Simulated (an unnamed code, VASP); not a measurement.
SnGeTe3 in VASP and in the unnamed code

File INCAR:

```
SYSTEM = SnGeTe3
PREC = Accurate ; ENCUT = 600
EDIFF = 1E-6 ; ISMEAR = 0
SIGMA = 0.1 ; LREAL = .FALSE.
LASPH = .TRUE. ; NELM = 80
ALGO = Normal ; ISIF = 3
LWAVE = .FALSE. ; LCHARG = .FALSE.
GGA = PE ; IBRION = 2
NSW = 100 ; EDIFFG = -0.01
```

File KPOINTS:

```
regular mesh
0
G
  6 6 8
  0 0 0
```

The input POSCAR:

```
SnGeTe3
1.0
    6.4853678589      0.0000000000      0.0000000000
   -3.2426839294      5.6164933187      0.0000000000
    0.0000000000      0.0000000000      5.5259064326
Sn Ge Te
1 1 3
Direct
    0.0000000000      0.0000000000      0.0000000000
    0.0000000000      0.0000000000      0.5000000000
    0.5000000000      0.0000000000      0.0000000000
    0.0000000000      0.5000000000      0.0000000000
    0.5000000000      0.5000000000      0.0000000000
```

Input for the unnamed code:

```yaml
crystal:
  lattice:
    - [6.4853678589, 0.0, 0.0]
    - [-3.2426839294, 5.6164933187, 0.0]
    - [0.0, 0.0, 5.5259064326]
  atoms:
    - { symbol: Sn, position: [0.0, 0.0, 0.0] }
    - { symbol: Ge, position: [0.0, 0.0, 0.5] }
    - { symbol: Te, position: [0.5, 0.0, 0.0] }
    - { symbol: Te, position: [0.0, 0.5, 0.0] }
    - { symbol: Te, position: [0.5, 0.5, 0.0] }
basis:
  ecutwfc: 420
kpoints:
  mp_grid: { grid: [6, 6, 8] }
hamiltonian:
  xc: pbe
scf:
  occupations: { method: gaussian, width: 0.1 }
output:
  forces: true
  stress: true
  eigenvalues: true
relax:
  adjacent_minimum: "off"
  f_tol: 0.01
  max_steps: 80
  cell: { stress_tol: 0.05 }
```

Alike in both runs: task relaxation of cell and atoms; functional PBE; k mesh 6 × 6 × 8; occupations gaussian, width 0.1 eV; no spin polarisation.

```csv
,VASP,unnamed code
version,VASP 6.6.1,unnamed code
potentials or method,"VASP PAW PBE potentials, release 64 (Sn_d, Ge_d, Te)","scalar-relativistic, plane waves, PAW"
plane-wave cutoff (eV),600,420
valence electrons in the cell,46,76
```

```csv
,VASP,unnamed code,unnamed code less VASP
"gap on the k mesh at the Fermi level, each at its own relaxed structure (eV)",none,none,-
relaxed volume (Å³/atom),39.16,39.18,+0.011
relaxed length of the cell vector where the two differ most in proportion (Å),5.467,5.465,-0.0018
```

A gap of «none» marks a metal or a gap that the smearing closes. VASP's potentials hold 46 valence electrons a cell and the unnamed code's 76, so a difference there can come from the potentials and not from the codes.

Spin-orbit coupling is off throughout.

Cost of the runs:

- unnamed code: 152 s of wall time on 1 thread of an Intel Xeon at 2.5 GHz (Skylake/Cascade Lake), started by `dft run input.yaml --threads 1 --pin off --max-ram 2560MiB --backend cpu --events-out ev --progress --plain --runs-dir out`.

Each run was timed once on a shared host, so it is rough. The unnamed code's time covers its whole relaxation, of 4 steps. The unnamed code was a development build.
